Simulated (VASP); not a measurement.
# Mn (P6_3/mmc) in VASP: further runs, part 2 of 2

VASP 6.6.1.

**3. Single point, LDA (volume scaled by 0.88)**

Contents of INCAR:

```
PREC = Accurate
ENCUT = 520
EDIFF = 1E-7
ISMEAR = -1
SIGMA = 0.1
LREAL = False
LASPH = True
NELM = 60
ALGO = Normal
ISIF = 2
LWAVE = False
LCHARG = False
NBANDS = 20
```

Contents of KPOINTS:

```
regular mesh
0
Gamma
  17 17 9
```

Contents of POSCAR:

```
Mn
1.0
    2.3311009334      0.0000000000      0.0000000000
   -1.1655504667      2.0187926271      0.0000000000
    0.0000000000      0.0000000000      3.7590051879
Mn
2
Direct
    0.3333333333      0.6666666667      0.2500000000
    0.6666666667      0.3333333333      0.7500000000
```

Potentials or basis: VASP PAW LDA potentials, release 64 (Mn_pv).

Launch:

```console
$ cat potpaw_LDA.64/Mn_pv/POTCAR > POTCAR
$ mpirun -np 1 vasp_std > vasp.out
```

OUTCAR:

```text
PREC = Accurate
   ENCUT = 520
   EDIFF = 1E-7
   ISMEAR = -1
   LREAL = False
   LASPH = True
   NELM = 60
   ISIF = 2

 ion  position               nearest neighbor table
   1  0.333  0.667  0.250-   2 2.31   2 2.31   2 2.31   2 2.31   2 2.31   2 2.31
   2  0.667  0.333  0.750-   1 2.31   1 2.31   1 2.31   1 2.31   1 2.31   1 2.31

  LATTYP: Found a hexagonal cell.
 ALAT       =     2.3311009334
 C/A-ratio  =     1.6125450143

  Lattice vectors:

 A1 = (   2.3311009334,   0.0000000000,   0.0000000000)
 A2 = (  -1.1655504667,   2.0187926271,   0.0000000000)
 A3 = (   0.0000000000,   0.0000000000,   3.7590051879)

Analysis of symmetry for initial positions (statically):
=====================================================================
 Subroutine PRICEL returns:
 Original cell was already a primitive cell.

 Routine SETGRP: Setting up the symmetry group for a
 hexagonal supercell.

 Subroutine GETGRP returns: Found 24 space group operations
 (whereof 12 operations were pure point group operations)
 out of a pool of 24 trial point group operations.

The static configuration has the point symmetry D_3d.
 The point group associated with its full space group is D_6h.

Analysis of symmetry for dynamics (positions and initial velocities):
=====================================================================
 Subroutine PRICEL returns:
 Original cell was already a primitive cell.

 Routine SETGRP: Setting up the symmetry group for a
 hexagonal supercell.

 Subroutine GETGRP returns: Found 24 space group operations
 (whereof 12 operations were pure point group operations)
 out of a pool of 24 trial point group operations.

The dynamic configuration has the point symmetry D_3d.
 The point group associated with its full space group is D_6h.

 Subroutine INISYM returns: Found 24 space group operations
[... 103 lines left out ...]
   ISIF   =      2    stress and relaxation
   ISYM   =      2    0-nonsym 1-usesym 2-fastsym
   POTIM  = 0.5000    time-step for ionic-motion
   TEBEG  =    0.0;   TEEND  =   0.0 temperature during run
   PSTRESS=    0.0 pullay stress
   NELECT =      26.0000    total number of electrons
   NUPDOWN=      -1.0000    fix difference up-down
   EMIN   =  10.00;   EMAX   =-10.00  energy-range for DOS
   EFERMI =   0.00;   METHOD = LEGACY
   ISMEAR =    -1;   SIGMA  =   0.10  broadening in eV -4-tet -1-fermi 0-gaus
   EFERMI_NEDOS =   21; number of points for ismear=-14 and -15
   IALGO  =     38    algorithm
   IMIX   =      4    mixing-type and parameters
     AMIX     =   0.40;   BMIX     =  1.00
     AMIX_MAG =   1.60;   BMIX_MAG =  1.00
  volume/ion in A,a.u.               =       8.84        59.69
  Fermi-wavevector in a.u.,A,eV,Ry     =   1.861333  3.517409 47.138200  3.464560
  Thomas-Fermi vector in A             =   2.909149
   LORBIT       =      0    0 simple, 1 ext, 2 COOP (PROOUT), +10 PAW based schemes
   GGA     = CA    functional components
   LHFCALC =     F    Hartree Fock is set to
   AEXX    =    0.0000 exact exchange contribution
   IVDW    =     0    specifies the selected vdW correction
   LEPSILON=     F    determine dielectric tensor
   LRPA    =     F    only Hartree local field effects (RPA)
 non-spin polarized calculation
  energy-cutoff  :      520.00
  volume of cell :       17.69
 maximum number of plane-waves:       494
 NGX is ok and might be reduce to    18
   NGX =  9   NGY =  9   NGZ = 13

 number of electron      26.0000046 magnetization

 Free energy of the ion-electron system (eV)
  ---------------------------------------------------
  ext. energy  EPLUGINS =         0.00000000
  ---------------------------------------------------
  free energy    TOTEN  =       -19.95802072 eV

  energy without entropy =      -19.88612991  energy(sigma->0) =      -19.92207531

 E-fermi :  13.2109     XC(G=0): -15.5985

 val. band max:       13.2102892753   @ k =   0.4118   0.1176   0.2222
 cond. band min:      13.2121936983   @ k =   0.1176  -0.0000   0.0000
 fundamental gap:      0.0019044230
 Fermi energy:        13.2108896214

 k-point     1 :       0.0000    0.0000    0.0000
  band No.  band energies     occupation
      1     -35.1154      2.00000
      2     -33.8479      2.00000
      3     -33.8479      2.00000
      4     -33.6538      2.00000
      5     -33.6538      2.00000
      6     -33.6244      2.00000
[... 541 lines left out ...]
     19      25.1329      0.00000
     20      29.6584      0.00000

 [... further k-points ...]
[... 5 lines left out ...]
  --------------------------------------------------------------------------------------
  -------------------------------------------------------------------------------------
  Total        6.2797160      6.2797160      6.2745299      0.0000000      0.0000000      0.0000000
  in kB      568.7545389    568.7545389    568.2848250      0.0000000      0.0000000      0.0000000
  external PRESSURE =     568.5979676 kB  Pullay stress =       0.0000000 kB

 VOLUME and BASIS-vectors are now :
 -----------------------------------------------------------------------------
  energy-cutoff  :      520.00
  volume of cell :       17.69
      direct lattice vectors                 reciprocal lattice vectors
     2.331100933  0.000000000  0.000000000     0.428981854  0.247672789  0.000000000
    -1.165550467  2.018792627  0.000000000     0.000000000  0.495345578  0.000000000
     0.000000000  0.000000000  3.759005188     0.000000000  0.000000000  0.266027832

 POSITION                                       TOTAL-FORCE (eV/Angst)
 -----------------------------------------------------------------------------------
     -0.00000      1.34586      0.93975         0.000000      0.000000      0.000000
      1.16555      0.67293      2.81925        -0.000000      0.000000      0.000000
 -----------------------------------------------------------------------------------
    total drift:                               -0.000000      0.000000     -0.000000

  FREE ENERGIE OF THE ION-ELECTRON SYSTEM (eV)
  ---------------------------------------------------
  free  energy   TOTEN  =       -19.9580207236 eV

  energy  without entropy=      -19.8861299057  energy(sigma->0) =      -19.92207531
```

OSZICAR:

```text
N       E                     dE             d eps       ncg     rms          rms(c)
DAV:   1     0.237262464286E+03    0.23726E+03   -0.15443E+04  6808   0.191E+03
DAV:   2    -0.140464678297E+02   -0.25131E+03   -0.24297E+03  6632   0.460E+02
DAV:   3    -0.227916869264E+02   -0.87452E+01   -0.86859E+01  7036   0.102E+02
DAV:   4    -0.228700524011E+02   -0.78365E-01   -0.78358E-01  7176   0.948E+00
DAV:   5    -0.228714649694E+02   -0.14126E-02   -0.14126E-02  7184   0.131E+00    0.239E+01
DAV:   6    -0.200526428339E+02    0.28188E+01   -0.10510E+01  6972   0.458E+01    0.168E+00
DAV:   7    -0.199894666773E+02    0.63176E-01   -0.21632E-01  6928   0.615E+00    0.148E+00
DAV:   8    -0.199578362246E+02    0.31630E-01   -0.93150E-03  7232   0.138E+00    0.782E-02
DAV:   9    -0.199580057561E+02   -0.16953E-03   -0.82262E-04  6876   0.310E-01    0.254E-02
DAV:  10    -0.199580199209E+02   -0.14165E-04   -0.10017E-05  7388   0.340E-02    0.168E-02
DAV:  11    -0.199580209041E+02   -0.98314E-06   -0.19115E-06  7168   0.156E-02    0.603E-03
DAV:  12    -0.199580207407E+02    0.16339E-06   -0.39816E-07  6776   0.935E-03    0.164E-03
DAV:  13    -0.199580207236E+02    0.17098E-07   -0.82337E-09  3448   0.108E-03
   1 F= -.19958021E+02 E0= -.19922075E+02  d E =-.718908E-01
```

stdout:

```text
POSCAR found type information on POSCAR Mn
 POSCAR found :  1 types and       2 ions
 scaLAPACK will be used
 LDA part: xc-table for (Slater(with rela. corr.)+CA(PZ))
 , standard interpolation
 POSCAR, INCAR and KPOINTS ok, starting setup
 FFT: planning ... GRIDC
 FFT: planning ... GRID_SOFT
 FFT: planning ... GRID
 WAVECAR not read
 entering main loop
```

Run time: 28 s. Hardware: 1 thread of AMD EPYC 9R45 (Zen 5), shared host; peak memory 0.12 GiB.

What came out:

```
Free energy            : -19.9580 eV
Pressure               : 56.9 GPa
Band gap on the k mesh : zero (band 13 reaches 14.47 eV, above the bottom of band 14 at 11.86 eV)
```

Caveat: the run has no spin polarisation. Spin polarisation is off, so any magnetic state and its effect on volume and gap are missing.

**4. Single point, LDA (volume scaled by 0.92)**

Contents of INCAR:

```
SYSTEM = Mn
PREC = Accurate ; ENCUT = 520
EDIFF = 1E-6 ; ISMEAR = -1
SIGMA = 0.1 ; LREAL = .FALSE.
LASPH = .TRUE. ; NELM = 60
ALGO = Normal ; ISIF = 2
LWAVE = .FALSE. ; LCHARG = .FALSE.
GGA = CA ; NBANDS = 20
```

Contents of KPOINTS:

```
regular mesh
0
G
  17 17 9
  0 0 0
```

Contents of POSCAR:

```
Mn
1.0
    2.3658986149      0.0000000000      0.0000000000
   -1.1829493074      2.0489283033      0.0000000000
    0.0000000000      0.0000000000      3.8151180157
Mn
2
Direct
    0.3333333333      0.6666666667      0.2500000000
    0.6666666667      0.3333333333      0.7500000000
```

Launch:

```console
$ cat potpaw_LDA.64/Mn_pv/POTCAR > POTCAR
$ mpirun -np 1 vasp_std > vasp.out
```

Run time: 25 s. Hardware: 1 thread of AMD EPYC 9R45 (Zen 5), shared host; peak memory 0.12 GiB.

It converged, with:

```
Free energy            : -20.1841 eV
Pressure               : 33.3 GPa
Band gap on the k mesh : zero (band 13 reaches 13.65 eV, above the bottom of band 14 at 11.21 eV)
```

Stress tensor (GPa, compression positive):
```
33.36  0.00  0.00
 0.00 33.36  0.00
 0.00  0.00 33.28
```

Levels at points of the mesh, in eV from the Fermi level:
```tsv
k point	band 9	band 10	band 11	band 12	band 13	band 14	band 15	band 16	band 17	band 18
(0.00, 0.00, 0.00)	-1.23	-1.23	-1.20	-0.62	-0.62	0.00	0.00	1.19	1.97	1.97
```

Caveat: the run has no spin polarisation.

**5. Summary**

| cell | k mesh | gap on the mesh (eV) | pressure (GPa) |
| --- | --- | --- | --- |
| a = 2.433, b = 2.433, c = 3.923 Å, angles 90.0, 90.0, 120.0°, 2 atoms | 14 × 14 × 8 | none | 0.5 |
| a = 2.331, b = 2.331, c = 3.759 Å, angles 90.0, 90.0, 120.0°, 2 atoms | 17 × 17 × 9 | none | 56.9 |
| a = 2.366, b = 2.366, c = 3.815 Å, angles 90.0, 90.0, 120.0°, 2 atoms | 17 × 17 × 9 | none | 33.3 |

Alike in all rows: task single point; level LDA; potentials or basis VASP PAW LDA potentials, release 64 (Mn_pv); no spin polarisation; cutoff (eV) 520; smearing fermi-dirac 0.1 eV.

Caveats: the run has no spin polarisation.

Absolute energies hang on the potentials; compare differences alone.
